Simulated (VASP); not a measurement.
# CmTe2 (P-3m1) in VASP: notebook

Runs on CmTe2. Level: PBE+U. Tasks: single point.

Everything below comes from runs of VASP 6.6.1. Logs are shortened: lines on timing, memory, paths and dates and some standing lists are left out, and cuts for length are marked.

## 1. The cell of the first run

It takes space group P-3m1 (No. 164, trigonal). Conventional cell: a = 4.751 Å, b = 4.751 Å, c = 7.665 Å, α = 90.00°, β = 90.00°, γ = 120.00°. Within 4.4 Å of Cm (site symmetry -3m) lie 6 Te at 3.36 Å. Within 4.4 Å of Te (site symmetry 3m) lie 3 Cm at 3.36 Å.

## 2. Single point, PBE+U, collinear spin

Input file INCAR:

```
PREC     = Accurate       # precision mode
ENCUT    = 500            # plane-wave cutoff, eV
EDIFF    = 1E-6           # SCF threshold, eV
ISMEAR   = 0              # smearing method
SIGMA    = 0.05           # smearing width, eV
LREAL    = False          # projectors in reciprocal space
LASPH    = True           # aspherical terms in the spheres
NELM     = 200            # most SCF steps
ALGO     = Normal         # electronic algorithm
ISIF     = 2              # what is computed and relaxed
LWAVE    = False          # write WAVECAR
LCHARG   = False          # write CHGCAR
ISPIN    = 2              # spin polarisation
MAGMOM   = 6 0 0          # initial moments
LORBIT   = 11             # projections on sites
LMAXMIX  = 6              # l up to which the mixer works
LDAU     = True           # DFT+U
LDAUTYPE = 2            
LDAUL    = 3 -1           # shell
LDAUU    = 4 0            # U, eV
LDAUJ    = 0 0          
LDAUPRINT= 1            
GGA      = PE             # functional
NBANDS   = 26             # bands
GGA_COMPAT= False
```

Input file KPOINTS:

```
Automatic mesh
0
Gamma
  4 4 2
```

Input file POSCAR:

```
CmTe2
1.0
    4.7513782777      0.0000000000      0.0000000000
   -2.3756891389      4.1148142915      0.0000000000
    0.0000000000      0.0000000000      7.6649592971
Cm Te
1 2
Direct
    0.0000000000      0.0000000000      0.0000000000
    0.3333333333      0.6666666667      0.2520000000
    0.6666666667      0.3333333333      0.7480000000
```

Potentials or basis: VASP PAW PBE potentials, release 64 (Cm, Te).

Run with:

```console
cat potpaw_PBE.64/Cm/POTCAR potpaw_PBE.64/Te/POTCAR > POTCAR
mpirun -np 1 vasp_std > vasp.out
```

OUTCAR:

```text
PREC = Accurate
   ENCUT = 500
   EDIFF = 1E-6
   ISMEAR = 0
   LREAL = False
   LASPH = True
   NELM = 200
   ISIF = 2
   ISPIN = 2
   LORBIT = 11
   GGA = PE

 ion  position               nearest neighbor table
   1  0.000  0.000  0.000-   2 3.36   3 3.36   3 3.36   2 3.36   3 3.36   2 3.36
   2  0.333  0.667  0.252-   1 3.36   1 3.36   1 3.36
   3  0.667  0.333  0.748-   1 3.36   1 3.36   1 3.36

  LATTYP: Found a hexagonal cell.
 ALAT       =     4.7513782777
 C/A-ratio  =     1.6132075472

  Lattice vectors:

 A1 = (   4.7513782777,   0.0000000000,   0.0000000000)
 A2 = (  -2.3756891389,   4.1148142915,   0.0000000000)
 A3 = (   0.0000000000,   0.0000000000,   7.6649592971)

Analysis of symmetry for initial positions (statically):
=====================================================================
 Subroutine PRICEL returns:
 Original cell was already a primitive cell.

 Routine SETGRP: Setting up the symmetry group for a
 hexagonal supercell.

 Subroutine GETGRP returns: Found 12 space group operations
 (whereof 12 operations were pure point group operations)
 out of a pool of 24 trial point group operations.

The static configuration has the point symmetry D_3d.

Analysis of symmetry for dynamics (positions and initial velocities):
=====================================================================
 Subroutine PRICEL returns:
 Original cell was already a primitive cell.

 Routine SETGRP: Setting up the symmetry group for a
 hexagonal supercell.

 Subroutine GETGRP returns: Found 12 space group operations
 (whereof 12 operations were pure point group operations)
 out of a pool of 24 trial point group operations.

The dynamic configuration has the point symmetry D_3d.

Analysis of structural, dynamic, and magnetic symmetry:
=====================================================================
 Subroutine PRICEL returns:
 Original cell was already a primitive cell.

 Routine SETGRP: Setting up the symmetry group for a
 hexagonal supercell.

[... 171 lines left out ...]
  o =  0.9914  v =  0.0000  0.0000  0.0000  0.0000  0.0000  0.0000  0.0000 -0.6192 -0.0000 -0.0000  0.7852 -0.0000 -0.0000  0.0000      0.0000  0.0000  0.0000  0.0000  0.0000  0.0000  0.0000  0.0000  0.0000  0.0000  0.0000  0.0000  0.0000  0.0000
  o =  0.9925  v =  0.0000  0.0000  0.0000  0.0000  0.0000  0.0000  0.0000 -0.0000  0.7430  0.2526  0.0000  0.3889  0.4826 -0.0000      0.0000  0.0000  0.0000  0.0000  0.0000  0.0000  0.0000  0.0000  0.0000  0.0000  0.0000  0.0000  0.0000  0.0000
  o =  0.9925  v =  0.0000  0.0000  0.0000  0.0000  0.0000  0.0000  0.0000  0.0000 -0.4826  0.3889 -0.0000 -0.2526  0.7430 -0.0000      0.0000  0.0000  0.0000  0.0000  0.0000  0.0000  0.0000  0.0000  0.0000  0.0000  0.0000  0.0000  0.0000  0.0000

 number of electron      30.0000002 magnetization      -1.2792568

 Free energy of the ion-electron system (eV)
  ---------------------------------------------------
  ext. energy  EPLUGINS =         0.00000000
  ---------------------------------------------------
  free energy    TOTEN  =       -21.35260964 eV

  energy without entropy =      -21.34549093  energy(sigma->0) =      -21.34905029

 E-fermi :   2.0573     XC(G=0):  -7.6670

 val. band max:        2.0348592781   @ k =   0.5000   0.0000   0.5000
 cond. band min:       2.0809385553   @ k =   0.2500   0.0000   0.0000
 fundamental gap:      0.0460792771
 Fermi energy:         2.0573297708

 spin component 1

 k-point     1 :       0.0000    0.0000    0.0000
  band No.  band energies     occupation
      1     -48.0760      1.00000
      2     -18.2792      1.00000
      3     -18.2477      1.00000
      4     -18.2477      1.00000
      5      -7.6431      1.00000
      6      -7.1039      1.00000
[... 221 lines left out ...]
     25       7.4324      0.00000
     26       8.5400      0.00000
 Fermi energy:         2.0573297708

 spin component 2

 k-point     1 :       0.0000    0.0000    0.0000
  band No.  band energies     occupation
      1     -48.6436      1.00000
      2     -18.7124      1.00000
      3     -18.6494      1.00000
      4     -18.6494      1.00000
      5      -7.7127      1.00000
      6      -7.1925      1.00000
[... 221 lines left out ...]
     25       7.3021      0.00000
     26       8.5012      0.00000

------------------------ aborting loop because EDIFF is reached ----------------------------------------

  FORCE on cell =-STRESS in cart. coord.  units (eV):
  Direction    XX          YY          ZZ          XY          YZ          ZX
  --------------------------------------------------------------------------------------
  -------------------------------------------------------------------------------------
  Total       -4.9059470     -4.9059470     -4.1435669      0.0000000      0.0000000      0.0000000
  in kB      -52.4509951    -52.4509951    -44.3001539      0.0000000      0.0000000      0.0000000
  external PRESSURE =     -49.7340480 kB  Pullay stress =       0.0000000 kB

 VOLUME and BASIS-vectors are now :
 -----------------------------------------------------------------------------
  energy-cutoff  :      500.00
  volume of cell :      149.86
      direct lattice vectors                 reciprocal lattice vectors
     4.751378278  0.000000000  0.000000000     0.210465246  0.121512167  0.000000000
    -2.375689139  4.114814292  0.000000000     0.000000000  0.243024333  0.000000000
     0.000000000  0.000000000  7.664959297     0.000000000  0.000000000  0.130463837

 POSITION                                       TOTAL-FORCE (eV/Angst)
 -----------------------------------------------------------------------------------
      0.00000      0.00000      0.00000        -0.000000      0.000000      0.000000
     -0.00000      2.74321      1.93157         0.000000      0.000000     -1.041116
      2.37569      1.37160      5.73339        -0.000000     -0.000000      1.041116
 -----------------------------------------------------------------------------------
    total drift:                                0.000000      0.000000     -0.000000

  FREE ENERGIE OF THE ION-ELECTRON SYSTEM (eV)
  ---------------------------------------------------
  free  energy   TOTEN  =       -21.3526096419 eV

  energy  without entropy=      -21.3454909285  energy(sigma->0) =      -21.34905029

 total charge

# of ion       s       p       d       f       tot
--------------------------------------------------
    1        2.158   6.195   0.501   7.020  15.874
    2        1.377   1.942   0.008   0.000   3.327
    3        1.377   1.942   0.008   0.000   3.327
--------------------------------------------------
tot          4.912  10.079   0.517   7.020  22.529

 magnetization (x)

# of ion       s       p       d       f       tot
--------------------------------------------------
    1       -0.002   0.017  -0.011  -1.012  -1.008
    2       -0.000  -0.057  -0.000   0.000  -0.058
    3       -0.000  -0.057  -0.000   0.000  -0.058
--------------------------------------------------
tot         -0.003  -0.098  -0.011  -1.012  -1.125
```

stdout:

```text
POSCAR found type information on POSCAR CmTe
 POSCAR found :  2 types and       3 ions
 scaLAPACK will be used
 LDA part: xc-table for (Slater+PW92), standard interpolation
 POSCAR, INCAR and KPOINTS ok, starting setup
 FFT: planning ... GRIDC
 FFT: planning ... GRID_SOFT
 FFT: planning ... GRID
 WAVECAR not read
 entering main loop
```

Wall time 7.2 min (1 thread of Intel Xeon 8259CL, shared host); peak memory 0.34 GiB.

What came out:

- Free energy: -21.3526 eV
- Pressure: -5.0 GPa
- Largest force: 1.041 eV/Å
- Net moment: -1.28 μB per cell
- Site moments: Cm -1.01; Te -0.06 μB
- Valence electrons inside the program's atomic spheres: Cm 15.87; Te 3.33

Forces in eV/Å, atoms in the order of the input:
```
Cm   0.000  0.000  0.000
Te   0.000  0.000 -1.041
Te   0.000  0.000  1.041
```

Levels at points of the mesh, in eV from the Fermi level:
Spin up:
| k point | band 11 | band 12 | band 13 | band 14 | band 15 | band 16 | band 17 | band 18 |
| --- | --- | --- | --- | --- | --- | --- | --- | --- |
| (0.00, 0.00, 0.00) | -0.73 | -0.73 | 0.24 | 0.39 | 0.39 | 1.72 | 1.92 | 1.92 |
| (0.50, 0.00, 0.00) | -1.09 | -0.81 | -0.74 | -0.62 | -0.20 | 1.79 | 1.79 | 1.84 |
| (0.00, 0.00, 0.50) | -0.69 | -0.68 | -0.68 | 0.30 | 0.30 | 1.71 | 1.91 | 1.91 |
| (0.50, 0.00, 0.50) | -1.45 | -0.76 | -0.74 | -0.18 | -0.02 | 1.79 | 1.80 | 1.84 |
Spin down:
| k point | band 12 | band 13 | band 14 | band 15 | band 16 | band 17 | band 18 | band 19 | band 20 | band 21 |
| --- | --- | --- | --- | --- | --- | --- | --- | --- | --- | --- |
| (0.00, 0.00, 0.00) | -0.81 | -0.81 | 0.16 | 0.16 | 0.56 | 1.49 | 1.68 | 1.68 | 2.69 | 2.85 |
| (0.50, 0.00, 0.00) | -1.17 | -0.83 | -0.73 | -0.65 | -0.48 | 1.35 | 1.35 | 1.60 | 2.07 | 3.75 |
| (0.00, 0.00, 0.50) | -0.76 | -0.76 | -0.48 | 0.09 | 0.09 | 1.49 | 1.65 | 1.65 | 2.73 | 2.83 |
| (0.50, 0.00, 0.50) | -1.53 | -0.87 | -0.78 | -0.33 | -0.07 | 1.35 | 1.35 | 1.62 | 2.12 | 3.63 |

Eigenvalues of the final occupation matrices:
```tsv
site	spin	trace	eigenvalues
site 1 f	1	3.01	0.00 0.01 0.01 0.02 0.99 0.99 0.99
site 1 f	2	4.02	0.01 0.02 0.02 0.99 0.99 0.99 0.99
```

Caveat: the k points lie up to 0.41 Å⁻¹ apart; the magnetic or orbital state may not be the lowest; spin-orbit coupling is left out, which moves the levels of the heavy elements; this functional lacks dispersion, which binds layers or chains, so the pressure and a relaxed spacing across them are unreliable; the U is typed as a test and isn't derived for this compound; forces of over 1 eV/Å act on the atoms, so gaps and moduli don't describe the material at rest.

## 3. Single point, PBE+U, collinear spin (49.75 Å³/atom)

This run uses another cell than the first one, of 49.75 Å³/atom.

Input file INCAR:

```
  ALGO = Normal
  EDIFF = 1E-6
  ENCUT = 500
  GGA = PE
  GGA_COMPAT = F
  ISIF = 2
  ISMEAR = 0
  ISPIN = 2
  LASPH = T
  LCHARG = F
  LDAU = T
  LDAUJ = 0 0
  LDAUL = 3 -1
  LDAUPRINT = 1
  LDAUTYPE = 2
  LDAUU = 4 0
  LMAXMIX = 6
  LORBIT = 11
  LREAL = F
  LWAVE = F
  MAGMOM = 7.57 -0.28 -0.28
  NBANDS = 26
  NELM = 200
  PREC = Accurate
  SIGMA = 0.05
```

Input file KPOINTS:

```
k-points
0
Gamma
  6 6 4
```

Input file POSCAR:

```
CmTe2
1.0
    4.3192633002      0.0000000000      0.0000000000
   -2.1596316501      3.7405917436      0.0000000000
    0.0000000000      0.0000000000      9.2382359170
Cm Te
1 2
Direct
    0.0000000000      0.0000000000      0.0000000000
    0.3333333333      0.6666666667      0.2029834166
    0.6666666667      0.3333333333      0.7970165834
```

Potentials or basis: VASP PAW PBE potentials, release 64 (Cm, Te).

Run with:

```console
cat potpaw_PBE.64/Cm/POTCAR potpaw_PBE.64/Te/POTCAR > POTCAR
mpirun -np 1 vasp_std > vasp.out
```

Run time: 14 min. Hardware: 1 thread of Intel Xeon 8259CL, shared host; peak memory 0.42 GiB.

The run converged. Its results:

* Free energy: -26.0769 eV
* Pressure: -0.1 GPa
* Largest force: 0.012 eV/Å
* Net moment: 6.37 μB per cell
* Site moments: Cm +6.88; Te -0.22 μB
* Valence electrons inside the program's atomic spheres: Cm 16.09; Te 3.40

Forces on the atoms (eV/Å):
```
Cm   0.000  0.000  0.000
Te   0.000  0.000  0.012
Te   0.000  0.000 -0.012
```

Levels at points of the mesh, in eV from the Fermi level:
Spin up:
```
           k point  band 16  band 17  band 18  band 19  band 20  band 21
(0.00, 0.00, 0.00)    -0.95     0.10     0.94     0.94     2.55     2.60
(0.50, 0.00, 0.00)    -1.26    -1.04    -0.41     0.09     1.56     4.13
(0.00, 0.00, 0.50)    -0.95    -0.18     0.93     0.93     2.60     2.60
(0.50, 0.00, 0.50)    -1.26    -1.04    -0.32     0.10     1.54     4.11
```
Spin down:
| k point | band 8 | band 9 | band 10 | band 11 | band 12 | band 13 | band 14 | band 15 | band 16 | band 17 |
| --- | --- | --- | --- | --- | --- | --- | --- | --- | --- | --- |
| (0.00, 0.00, 0.00) | -0.83 | -0.83 | -0.51 | 0.27 | 0.27 | 3.20 | 3.32 | 3.48 | 3.48 | 3.57 |
| (0.50, 0.00, 0.00) | -1.77 | -1.25 | -0.98 | -0.71 | -0.31 | 2.24 | 3.19 | 3.33 | 3.44 | 3.48 |
| (0.00, 0.00, 0.50) | -0.83 | -0.83 | -0.74 | 0.27 | 0.27 | 3.17 | 3.48 | 3.48 | 3.52 | 3.57 |
| (0.50, 0.00, 0.50) | -1.80 | -1.26 | -0.99 | -0.64 | -0.30 | 2.20 | 3.17 | 3.33 | 3.44 | 3.49 |

Eigenvalues of the final occupation matrices:
```tsv
site	spin	trace	eigenvalues
site 1 f	1	6.92	0.99 0.99 0.99 0.99 0.99 0.99 0.99
site 1 f	2	0.07	0.00 0.01 0.01 0.01 0.02 0.02 0.02
```

Caveat: the magnetic or orbital state may not be the lowest; spin-orbit coupling is left out, which moves the levels of the heavy elements; this functional lacks dispersion, which binds layers or chains, so the pressure and a relaxed spacing across them are unreliable; the U is typed as a test and isn't derived for this compound.
